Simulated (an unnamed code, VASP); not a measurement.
Al3Cu in VASP and in the unnamed code

```
CELL_PARAMETERS angstrom
3.86245 0.00000 0.00000
0.00000 3.86245 0.00000
0.00000 0.00000 3.63495
ATOMIC_POSITIONS crystal
Al 0.00000 0.50000 0.50000
Al 0.50000 0.00000 0.50000
Al 0.50000 0.50000 0.00000
Cu 0.00000 0.00000 0.00000
```

Alike in both runs: task single point; functional LDA; k mesh 12 × 12 × 12; occupations gaussian, width 0.15 eV; no spin polarisation.

|  | VASP | unnamed code |
| --- | --- | --- |
| version | VASP 6.6.1 | unnamed code |
| potentials or method | VASP PAW LDA potentials, release 64 (Al, Cu), cutoff 520 eV | scalar-relativistic, plane waves, PAW |
| valence electrons in the cell | 20 | 28 |

The unnamed code gave:

| Item | Value |
| --- | --- |
| gap on the k mesh at the Fermi level (eV) | none |
| pressure (GPa) | 6.6 |
| traceless stress, the component that is largest in VASP (GPa) | 4.84 |

Q: Estimate VASP's values.

A: gap on the k mesh at the Fermi level (eV): none; pressure (GPa): 7.0; traceless stress, the component that is largest in VASP (GPa): 4.88.

LDA's correlation is that of Perdew and Zunger in VASP and of Perdew and Wang (1992) in the unnamed code. A gap of «none» marks a metal or a gap that the smearing closes. VASP's potentials hold 20 valence electrons a cell and the unnamed code's 28, so a difference there can come from the potentials and not from the codes.

How long it took:

- unnamed code: 15 s of wall time on 2 threads of an Arm Neoverse N1, started by `dft run input.yaml --threads 2 --pin off --max-ram 4096MiB --backend cpu --events-out ev --progress --plain --runs-dir out`.

Each run was timed once on a shared host, so it is rough. A time includes anything else that the run computed. The unnamed code was a development build.
